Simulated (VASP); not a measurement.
Here is a VASP 6.6.1 calculation.

INCAR

```
  PREC = Accurate
  ENCUT = 510
  EDIFF = 1E-6
  ISMEAR = -1
  SIGMA = 0.02
  LREAL = False
  LASPH = True
  NELM = 120
  ALGO = Normal
  ISIF = 2
  LWAVE = False
  LCHARG = False
  GGA = PE
  NBANDS = 21
  GGA_COMPAT = False
```

File KPOINTS:

```
regular mesh
0
Gamma
  8 8 8
```

POSCAR

```
InAs
1.0
   -0.0328476838      3.0522886940      3.0522886940
    3.0522886940     -0.0328476838      3.0522886940
    3.0522886940      3.0522886940     -0.0328476838
In As
1 1
Direct
   -0.0009266744     -0.0009266744     -0.0009266744
    0.2509266744      0.2509266744      0.2509266744
```

Potentials or basis: VASP PAW PBE potentials, release 64 (In_d, As_d).

The run is started by

```sh
$ cat potpaw_PBE.64/In_d/POTCAR potpaw_PBE.64/As_d/POTCAR > POTCAR
$ mpirun -np 1 vasp_std > vasp.out
```

Q: Estimate the pressure.

A: 1.3 GPa.

Q: What does it give for the largest force?

A: 0.004 eV/Å.

Forces in eV/Å, atoms in the order of the input:
```
In  -0.002 -0.002 -0.002
As   0.002  0.002  0.002
```

Caveat: the cell differs from its parent crystal (epitaxial 111 strain +1.0%).

Cost: the PBE single point behind this (2 atoms in its input) needed 28 s of wall time on one MPI rank of Intel Xeon Platinum 8488C (Sapphire Rapids). The host was shared, so the time is rough.
